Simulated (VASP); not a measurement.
# PbO2 (Pnnm) in VASP: single point with PBE

Aim: the single point of PbO2 with PBE.

Everything below comes from runs of VASP 6.6.1. Logs are shortened: lines on timing, memory, paths and dates and some standing lists are left out, and cuts for length are marked.

### 1 The cell of the first run

The structure is orthorhombic, space group Pnnm (No. 58). The conventional cell has a = 5.043 Å, b = 5.234 Å, c = 3.417 Å, α = 90.00°, β = 90.00°, γ = 90.00°. Pb (site symmetry 2/m) has 6 O at 2.21 to 2.24 Å within 2.9 Å. Within 2.9 Å of O (site symmetry m) lie 3 Pb at 2.21 to 2.24 Å and 1 O at 2.79 Å.

### 2 Single point, PBE (uniaxial strain along a: +3.0 %)

Contents of INCAR:

```
SYSTEM = PbO2
ALGO = Normal ; EDIFF = 1E-6
ENCUT = 520 ; GGA = PE
ISIF = 2 ; ISMEAR = 0
LASPH = .TRUE. ; LCHARG = .FALSE.
LREAL = .FALSE. ; LWAVE = .FALSE.
NBANDS = 35 ; NELM = 100
PREC = Accurate ; SIGMA = 0.1
```

Contents of KPOINTS:

```
k-points
0
G
  8 8 10
  0 0 0
```

Contents of POSCAR:

```
PbO2
1.0
    5.2339096940      0.0000000000      0.0000000000
    0.0000000000      5.0433547294      0.0000000000
    0.0000000000      0.0000000000      3.4173528047
Pb O
2 4
Direct
    0.0000000000      0.0000000000      0.0000000000
    0.5000000000      0.5000000000      0.5000000000
    0.3202541137      0.2953222250      0.0000000000
    0.1797458863      0.7953222250      0.5000000000
    0.6797458863      0.7046777750      0.0000000000
    0.8202541137      0.2046777750      0.5000000000
```

Potentials or basis: VASP PAW PBE potentials, release 64 (Pb_d, O).

Run with:

```console
$ cat potpaw_PBE.64/Pb_d/POTCAR potpaw_PBE.64/O/POTCAR > POTCAR
$ mpirun -np 1 vasp_std > vasp.out
```

OUTCAR:

```text
SYSTEM = PbO2
   EDIFF = 1E-6
   ENCUT = 520
   GGA = PE
   ISIF = 2
   ISMEAR = 0
   LASPH = .TRUE.
   LREAL = .FALSE.
   NELM = 100
   PREC = Accurate

 ion  position               nearest neighbor table
   1  0.000  0.000  0.000-   4 2.21   6 2.21   4 2.21   6 2.21   5 2.24   3 2.24   2 4.02   2 4.02
                             2 4.02   2 4.02   2 4.02   2 4.02   2 4.02   2 4.02
   2  0.500  0.500  0.500-   3 2.21   5 2.21   3 2.21   5 2.21   4 2.24   6 2.24   1 4.02   1 4.02
                             1 4.02   1 4.02   1 4.02   1 4.02   1 4.02   1 4.02
   3  0.320  0.295  0.000-   2 2.21   2 2.21   1 2.24
   4  0.180  0.795  0.500-   1 2.21   1 2.21   2 2.24
   5  0.680  0.705  0.000-   2 2.21   2 2.21   1 2.24
   6  0.820  0.205  0.500-   1 2.21   1 2.21   2 2.24

  LATTYP: Found a simple orthorhombic cell.
 ALAT       =     3.4173528047
 B/A-ratio  =     1.4758074503
 C/A-ratio  =     1.5315684371

  Lattice vectors:

 A1 = (   0.0000000000,   0.0000000000,  -3.4173528047)
 A2 = (   0.0000000000,   5.0433547294,   0.0000000000)
 A3 = (   5.2339096940,   0.0000000000,   0.0000000000)

Analysis of symmetry for initial positions (statically):
=====================================================================
 Subroutine PRICEL returns:
 Original cell was already a primitive cell.

 Routine SETGRP: Setting up the symmetry group for a
 simple orthorhombic supercell.

 Subroutine GETGRP returns: Found  8 space group operations
 (whereof  4 operations were pure point group operations)
 out of a pool of  8 trial point group operations.

The static configuration has the point symmetry C_2h.
 The point group associated with its full space group is D_2h.

Analysis of symmetry for dynamics (positions and initial velocities):
=====================================================================
 Subroutine PRICEL returns:
 Original cell was already a primitive cell.

 Routine SETGRP: Setting up the symmetry group for a
 simple orthorhombic supercell.

 Subroutine GETGRP returns: Found  8 space group operations
 (whereof  4 operations were pure point group operations)
 out of a pool of  8 trial point group operations.

The dynamic configuration has the point symmetry C_2h.
 The point group associated with its full space group is D_2h.

 Subroutine INISYM returns: Found  8 space group operations
 (whereof  4 operations are pure point group operations),
 and found     1 'primitive' translations

----------------------------------------------------------------------------------------

                                     Primitive cell

  volume of cell :      90.2060

  direct lattice vectors                    reciprocal lattice vectors
     5.233909694  0.000000000  0.000000000     0.191061760  0.000000000  0.000000000
     0.000000000  5.043354729  0.000000000     0.000000000  0.198280719  0.000000000
     0.000000000  0.000000000  3.417352805     0.000000000  0.000000000  0.292624162

  length of vectors
     5.233909694  5.043354729  3.417352805     0.191061760  0.198280719  0.292624162

  position of ions in fractional coordinates (direct lattice)
     0.000000000  0.000000000  0.000000000
     0.500000000  0.500000000  0.500000000
     0.320254114  0.295322225  0.000000000
     0.179745886  0.795322225  0.500000000
     0.679745886  0.704677775  0.000000000
     0.820254114  0.204677775  0.500000000

  ion indices of the primitive-cell ions
   primitive index   ion index
                 1           1
                 2           2
                 3           3
                 4           4
                 5           5
                 6           6

----------------------------------------------------------------------------------------

 KPOINTS: k-points

Automatic generation of k-mesh.
 Grid dimensions read from file:
 generate k-points for:    8    8   10

 Generating k-lattice:

  Cartesian coordinates                     Fractional coordinates (reciprocal lattice)
     0.023882720  0.000000000  0.000000000     0.125000000  0.000000000  0.000000000
     0.000000000  0.024785090  0.000000000     0.000000000  0.125000000  0.000000000
     0.000000000  0.000000000  0.029262416     0.000000000  0.000000000  0.100000000

  Length of vectors
     0.023882720  0.024785090  0.029262416

  Shift w.r.t. Gamma in fractional coordinates (k-lattice)
     0.000000000  0.000000000  0.000000000

 Subroutine IBZKPT returns following result:
 ===========================================

 Found    150 irreducible k-points:

 Following reciprocal coordinates:
            Coordinates               Weight
  0.000000  0.000000  0.000000      1.000000
  0.125000  0.000000  0.000000      2.000000
  0.250000  0.000000  0.000000      2.000000
  0.375000  0.000000  0.000000      2.000000
  0.500000  0.000000  0.000000      1.000000
  0.000000  0.125000  0.000000      2.000000
[... 16 lines left out ...]
  0.250000  0.500000  0.000000      2.000000
  0.375000  0.500000  0.000000      2.000000
 [... further k-points ...]
   k-points           NKPTS =    150   k-points in BZ     NKDIM =    150   number of bands    NBANDS=     35
   number of dos      NEDOS =    301   number of ions     NIONS =      6
   total plane-waves  NPLWV =  44800
   dimension x,y,z NGX =    40 NGY =   40 NGZ =   28
   dimension x,y,z NGXF=    80 NGYF=   80 NGZF=   56
   ions per type =               2   4
   NGX,Y,Z   is equivalent  to a cutoff of  12.71, 13.19, 13.62 a.u.
   NGXF,Y,Z  is equivalent  to a cutoff of  25.41, 26.37, 27.24 a.u.
 SYSTEM =  PbO2
   PREC   = accura    normal or accurate (medium, high low for compatibility)
   ISTART =      0    job   : 0-new  1-cont  2-samecut
   ICHARG =      2    charge: 1-file 2-atom 10-const
   ISPIN  =      1    spin polarized calculation?
   LNONCOLLINEAR =      F non collinear calculations
   LSORBIT =      F    spin-orbit coupling
   LASPH  =      T    aspherical Exc in radial PAW
   ENCUT  =  520.0 eV  38.22 Ry    6.18 a.u.   9.73  9.38  6.35*2*pi/ulx,y,z
   NELM   =    100;   NELMIN=  2; NELMDL= -5     # of ELM steps
   EDIFF  = 0.1E-05   stopping-criterion for ELM
   LREAL  =      F    real-space projection
   EDIFFG = 0.1E-04   stopping-criterion for IOM
   NSW    =      0    number of steps for IOM
   IBRION =     -1    ionic relax: 0-MD 1-quasi-New 2-CG
   NFREE  =      0    steps in history (QN), initial steepest desc. (CG)
   ISIF   =      2    stress and relaxation
   ISYM   =      2    0-nonsym 1-usesym 2-fastsym
   POTIM  = 0.5000    time-step for ionic-motion
   TEBEG  =    0.0;   TEEND  =   0.0 temperature during run
   PSTRESS=    0.0 pullay stress
   NELECT =      52.0000    total number of electrons
   NUPDOWN=      -1.0000    fix difference up-down
   EMIN   =  10.00;   EMAX   =-10.00  energy-range for DOS
   EFERMI =   0.00;   METHOD = LEGACY
   ISMEAR =     0;   SIGMA  =   0.10  broadening in eV -4-tet -1-fermi 0-gaus
   EFERMI_NEDOS =   21; number of points for ismear=-14 and -15
   IALGO  =     38    algorithm
   IMIX   =      4    mixing-type and parameters
     AMIX     =   0.40;   BMIX     =  1.00
     AMIX_MAG =   1.60;   BMIX_MAG =  1.00
  volume/ion in A,a.u.               =      15.03       101.46
  Fermi-wavevector in a.u.,A,eV,Ry     =   1.362482  2.574718 25.257271  1.856357
  Thomas-Fermi vector in A             =   2.488968
   LORBIT       =      0    0 simple, 1 ext, 2 COOP (PROOUT), +10 PAW based schemes
   GGA     = PE    functional components
   LHFCALC =     F    Hartree Fock is set to
   AEXX    =    0.0000 exact exchange contribution
   IVDW    =     0    specifies the selected vdW correction
   LEPSILON=     F    determine dielectric tensor
   LRPA    =     F    only Hartree local field effects (RPA)
 non-spin polarized calculation
 Gauss-broadening in eV      SIGMA  =   0.10
  energy-cutoff  :      520.00
  volume of cell :       90.21
 maximum number of plane-waves:      2461
 NGX is ok and might be reduce to    40

 number of electron      51.9999981 magnetization

 Free energy of the ion-electron system (eV)
  ---------------------------------------------------
  ext. energy  EPLUGINS =         0.00000000
  ---------------------------------------------------
  free energy    TOTEN  =       -31.85754878 eV

  energy without entropy =      -31.85589942  energy(sigma->0) =      -31.85672410

 E-fermi :   3.5986     XC(G=0): -10.2917

 val. band max:        3.5340772888   @ k =   0.0000   0.1250   0.1000
 cond. band min:       3.6402974646   @ k =   0.0000   0.1250   0.0000
 fundamental gap:      0.1062201758
 Fermi energy:         3.5985558631

 k-point     1 :       0.0000    0.0000    0.0000
  band No.  band energies     occupation
      1     -14.3343      2.00000
      2     -14.3077      2.00000
      3     -12.8006      2.00000
      4     -12.7706      2.00000
      5     -11.9106      2.00000
      6     -11.7828      2.00000
[... 27 lines left out ...]
     34      13.8907      0.00000
     35      15.0673      0.00000

 k-point     2 :       0.1250    0.0000    0.0000
  band No.  band energies     occupation
      1     -14.3029      2.00000
      2     -14.2856      2.00000
      3     -12.9030      2.00000
      4     -12.8684      2.00000
      5     -11.7732      2.00000
      6     -11.7641      2.00000
[... 27 lines left out ...]
     34      14.0644      0.00000
     35      15.0769      0.00000

 k-point     3 :       0.2500    0.0000    0.0000
  band No.  band energies     occupation
      1     -14.2234      2.00000
      2     -14.2179      2.00000
      3     -13.1406      2.00000
      4     -13.0385      2.00000
      5     -11.7422      2.00000
      6     -11.7412      2.00000
[... 27 lines left out ...]
     34      14.6541      0.00000
     35      15.1136      0.00000
[... 723 lines left out ...]
 k-point    23 :       0.2500    0.5000    0.0000
  band No.  band energies     occupation
      1     -14.1966      2.00000
      2     -14.1966      2.00000
      3     -13.1141      2.00000
      4     -13.1141      2.00000
      5     -11.7436      2.00000
      6     -11.7436      2.00000
[... 27 lines left out ...]
     34      14.8797      0.00000
     35      15.5708      0.00000

 k-point    24 :       0.3750    0.5000    0.0000
  band No.  band energies     occupation
      1     -14.2631      2.00000
      2     -14.2631      2.00000
      3     -12.9278      2.00000
      4     -12.9278      2.00000
      5     -11.7481      2.00000
      6     -11.7481      2.00000
[... 27 lines left out ...]
     34      14.8817      0.00000
     35      15.5876      0.00000

 [... further k-points ...]

------------------------ aborting loop because EDIFF is reached ----------------------------------------

  FORCE on cell =-STRESS in cart. coord.  units (eV):
  Direction    XX          YY          ZZ          XY          YZ          ZX
  --------------------------------------------------------------------------------------
  -------------------------------------------------------------------------------------
  Total       -1.1961996     -0.6154120     -0.1696093     -0.0000000      0.0000000      0.0000000
  in kB      -21.2460729    -10.9305240     -3.0124836     -0.0000000      0.0000000      0.0000000
  external PRESSURE =     -11.7296935 kB  Pullay stress =       0.0000000 kB

 VOLUME and BASIS-vectors are now :
 -----------------------------------------------------------------------------
  energy-cutoff  :      520.00
  volume of cell :       90.21
      direct lattice vectors                 reciprocal lattice vectors
     5.233909694  0.000000000  0.000000000     0.191061760  0.000000000  0.000000000
     0.000000000  5.043354729  0.000000000     0.000000000  0.198280719  0.000000000
     0.000000000  0.000000000  3.417352805     0.000000000  0.000000000  0.292624162

 POSITION                                       TOTAL-FORCE (eV/Angst)
 -----------------------------------------------------------------------------------
      0.00000      0.00000      0.00000         0.000000      0.000000      0.000000
      2.61695      2.52168      1.70868         0.000000      0.000000      0.000000
      1.67618      1.48941      0.00000         0.005151      0.008648     -0.000000
      0.94077      4.01109      1.70868        -0.005151      0.008648      0.000000
      3.55773      3.55394      0.00000        -0.005151     -0.008648      0.000000
      4.29314      1.03226      1.70868         0.005151     -0.008648      0.000000
 -----------------------------------------------------------------------------------
    total drift:                                0.000000      0.000000     -0.000000

  FREE ENERGIE OF THE ION-ELECTRON SYSTEM (eV)
  ---------------------------------------------------
  free  energy   TOTEN  =       -31.8575487846 eV

  energy  without entropy=      -31.8558994230  energy(sigma->0) =      -31.85672410
```

It took 3.3 min on 1 thread of Intel Xeon 6975P-C (Granite Rapids), shared host; peak memory 0.46 GiB.

What came out:

```yaml
Free_energy: -31.8575 eV
Pressure: -1.2 GPa
Largest_force: 0.010 eV/Å
Band_gap_on_the_k_mesh: 0.11 eV (least direct gap 0.20 eV)
```

Forces in eV/Å, atoms in the order of the input:
```
Pb   0.000  0.000  0.000
Pb   0.000  0.000  0.000
O    0.005  0.009  0.000
O   -0.005  0.009  0.000
O   -0.005 -0.009  0.000
O    0.005 -0.009  0.000
```

Stress tensor (GPa, compression positive):
```
-2.12  0.00  0.00
 0.00 -1.09  0.00
 0.00  0.00 -0.30
```

Levels at points of the mesh, in eV from the valence-band top:
```
           k point  band 22  band 23  band 24  band 25  band 26  band 27  band 28  band 29  band 30  band 31
(0.00, 0.00, 0.00)    -0.64    -0.58    -0.55    -0.53    -0.46     0.13     3.86     5.73     5.93     9.56
(0.50, 0.00, 0.00)    -1.29    -0.57    -0.57    -0.33    -0.33     2.05     2.05     6.58     6.58     9.07
(0.00, 0.50, 0.00)    -1.13    -0.60    -0.60    -0.30    -0.30     1.94     1.94     6.26     6.26     9.23
(0.50, 0.50, 0.00)    -1.36    -0.61    -0.61    -0.40    -0.40     2.43     2.43     6.52     6.52     9.51
(0.00, 0.00, 0.50)    -1.86    -0.94    -0.94    -0.64    -0.64     3.31     3.31     8.48     8.48     9.43
(0.50, 0.00, 0.50)    -0.83    -0.74    -0.74    -0.26    -0.26     3.53     3.53     6.78     6.78     9.86
(0.00, 0.50, 0.50)    -1.05    -0.56    -0.56    -0.28    -0.28     3.59     3.59     6.97     6.97     9.60
(0.50, 0.50, 0.50)    -1.82    -0.58    -0.58    -0.44    -0.44     2.50     2.50     8.03     8.03     9.28
```

Caveat: the cell differs from its parent crystal (uniaxial strain along a: +3.0 %); spin-orbit coupling is left out, which moves the levels of the heavy elements.
